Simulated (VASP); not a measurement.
Here is a VASP 6.6.1 calculation.

POSCAR

```
BN
1.0
    2.4995763990      0.0000000000      0.0000000000
   -1.2497881995      2.1646966602      0.0000000000
    0.0000000000      0.0000000000      6.5842429432
B N
2 2
Direct
    0.0000000000      0.0000000000      0.7500000000
    0.0000000000      0.0000000000      0.2500000000
    0.6666666667      0.3333333333      0.2500000000
    0.3333333333      0.6666666667      0.7500000000
```

INCAR.step1

```
SYSTEM = BN
PREC     = Accurate       ! precision mode
ENCUT    = 500            ! plane-wave cutoff, eV
EDIFF    = 1E-8           ! SCF threshold, eV
ISMEAR   = 0              ! smearing method
SIGMA    = 0.01           ! smearing width, eV
LREAL    = .FALSE.        ! projectors in reciprocal space
LASPH    = .TRUE.         ! aspherical terms in the spheres
NELM     = 60             ! most SCF steps
ALGO     = Normal         ! electronic algorithm
LWAVE    = .TRUE.         ! write WAVECAR
LCHARG   = .FALSE.        ! write CHGCAR
GGA      = PE             ! functional
```

The input INCAR.step2:

```
SYSTEM = BN
PREC     = Accurate       ! precision mode
ENCUT    = 500            ! plane-wave cutoff, eV
EDIFF    = 1E-8           ! SCF threshold, eV
ISMEAR   = 0              ! smearing method
SIGMA    = 0.01           ! smearing width, eV
LREAL    = .FALSE.        ! projectors in reciprocal space
LASPH    = .TRUE.         ! aspherical terms in the spheres
NELM     = 1              ! most SCF steps
ALGO     = Exact          ! electronic algorithm
LWAVE    = .TRUE.         ! write WAVECAR
LCHARG   = .FALSE.        ! write CHGCAR
GGA      = PE             ! functional
NBANDS   = 65             ! bands
LOPTICS  = .TRUE.         ! frequency-dependent dielectric function
ISTART   = 1
```

INCAR.step3

```
SYSTEM = BN
PREC     = Accurate       ! precision mode
ENCUT    = 500            ! plane-wave cutoff, eV
EDIFF    = 1E-8           ! SCF threshold, eV
ISMEAR   = 0              ! smearing method
SIGMA    = 0.01           ! smearing width, eV
LREAL    = .FALSE.        ! projectors in reciprocal space
LASPH    = .TRUE.         ! aspherical terms in the spheres
ALGO     = EVGW0          ! electronic algorithm
LWAVE    = .FALSE.        ! write WAVECAR
LCHARG   = .FALSE.        ! write CHGCAR
GGA      = PE             ! functional
NELMGW   = 1            
NBANDS   = 65             ! bands
ENCUTGW  = 80.0           ! cutoff of the response function
NOMEGA   = 96             ! frequency points
PRECFOCK = Fast         
ISTART   = 1            
NBANDSGW = 16           
OMEGAMAX = 20
```

The input KPOINTS:

```
regular mesh
0
G
  12 12 4
  0 0 0
```

Potentials or basis: VASP PAW PBE potentials, release 64 (B_GW, N_GW).

Command:

```bash
$ cat potpaw_PBE.64/B_GW/POTCAR potpaw_PBE.64/N_GW/POTCAR > POTCAR
$ cp INCAR.step1 INCAR
$ mpirun -np 1 vasp_std > vasp.out
$ cp INCAR.step2 INCAR
$ mpirun -np 1 vasp_std > vasp.out
$ cp INCAR.step3 INCAR
$ mpirun -np 1 vasp_std > vasp.out
```

Q: Estimate the quasiparticle gap.

A: 4.92 eV.

Q: Estimate the least direct quasiparticle gap.

A: 4.95 eV.

Q: What does it give for the least direct gap of the starting levels on the mesh?

A: 3.63 eV.

Caveat: bands, screening cutoff and mesh are small and nothing is extrapolated, so the quasiparticle values aren't converged.

The VASP run behind this (4 atoms in its input) took 29 min on one MPI rank of AMD EPYC 9R45 (Zen 5). The host was shared, so the time is rough.
